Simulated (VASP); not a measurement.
Wanted: the native input for a VASP 6.6.1 run.

```yaml
Task: single point
Functional: PBE
Potentials_or_basis: VASP PAW PBE potentials, release 64 (Au, Bi_d)
Cutoff: 400 eV
k_mesh: 8 × 8 × 8
Occupations: fermi-dirac, width 0.1 eV
Spin: no spin polarisation
Dipole_correction: no
k_mesh_for_the_DOS: 12 × 12 × 12
Occupations_for_the_DOS: tetrahedron
Further_INCAR_settings: ALGO = Normal; EDIFF = 1e-06
```

The system is BiAu3.

```xyz
4
Lattice="4.3696 0.0000 0.0000 0.0000 4.3696 0.0000 0.0000 0.0000 4.3696" Properties=species:S:1:pos:R:3 pbc="T T T"
Au    0.0000    2.1848    2.1848
Au    2.1848    0.0000    2.1848
Au    2.1848    2.1848    0.0000
Bi    0.0000    0.0000    0.0000
```

The input as run:

POSCAR

```
BiAu3
1.0
    4.3696380000      0.0000000000      0.0000000000
    0.0000000000      4.3696380000      0.0000000000
    0.0000000000      0.0000000000      4.3696380000
Au Bi
3 1
Direct
    0.0000000000      0.5000000000      0.5000000000
    0.5000000000      0.0000000000      0.5000000000
    0.5000000000      0.5000000000      0.0000000000
    0.0000000000      0.0000000000      0.0000000000
```

INCAR.step1

```
SYSTEM = BiAu3
PREC = Accurate
ENCUT = 400
EDIFF = 1E-6
ISMEAR = -1
SIGMA = 0.1
LREAL = .FALSE.
LASPH = .TRUE.
NELM = 120
ALGO = Normal
ISIF = 2
LWAVE = .FALSE.
LCHARG = .TRUE.
LMAXMIX = 4
GGA = PE
NBANDS = 32
GGA_COMPAT = .FALSE.
NEDOS = 2001
LORBIT = 11
```

KPOINTS.step1

```
regular mesh
0
G
  8 8 8
  0 0 0
```

INCAR.step2

```
SYSTEM = BiAu3
PREC = Accurate
ENCUT = 400
EDIFF = 1E-6
ISMEAR = -5
SIGMA = 0.1
LREAL = .FALSE.
LASPH = .TRUE.
NELM = 120
ALGO = Normal
ISIF = 2
LWAVE = .FALSE.
LCHARG = .FALSE.
LMAXMIX = 4
GGA = PE
LORBIT = 11
NEDOS = 1001
ICHARG = 11
GGA_COMPAT = .FALSE.
```

KPOINTS.step2

```
regular mesh
0
G
  12 12 12
  0 0 0
```

Potentials or basis: VASP PAW PBE potentials, release 64 (Au, Bi_d).

Launch:

```console
$ cat potpaw_PBE.64/Au/POTCAR potpaw_PBE.64/Bi_d/POTCAR > POTCAR
$ cp INCAR.step1 INCAR
$ cp KPOINTS.step1 KPOINTS
$ mpirun -np 1 vasp_std > vasp.out
$ cp INCAR.step2 INCAR
$ cp KPOINTS.step2 KPOINTS
$ mpirun -np 1 vasp_std > vasp.out
```

Results of the run:

```yaml
Valence_electrons_inside_the_program's_atomic_spheres: Au 9.59; Bi 12.71
```

Wall time 87 s on 1 thread of Intel(R) Xeon(R) Platinum 8375C CPU @ 2.90GHz (Ice Lake), with other jobs on the host, peak memory 0.24 GiB.
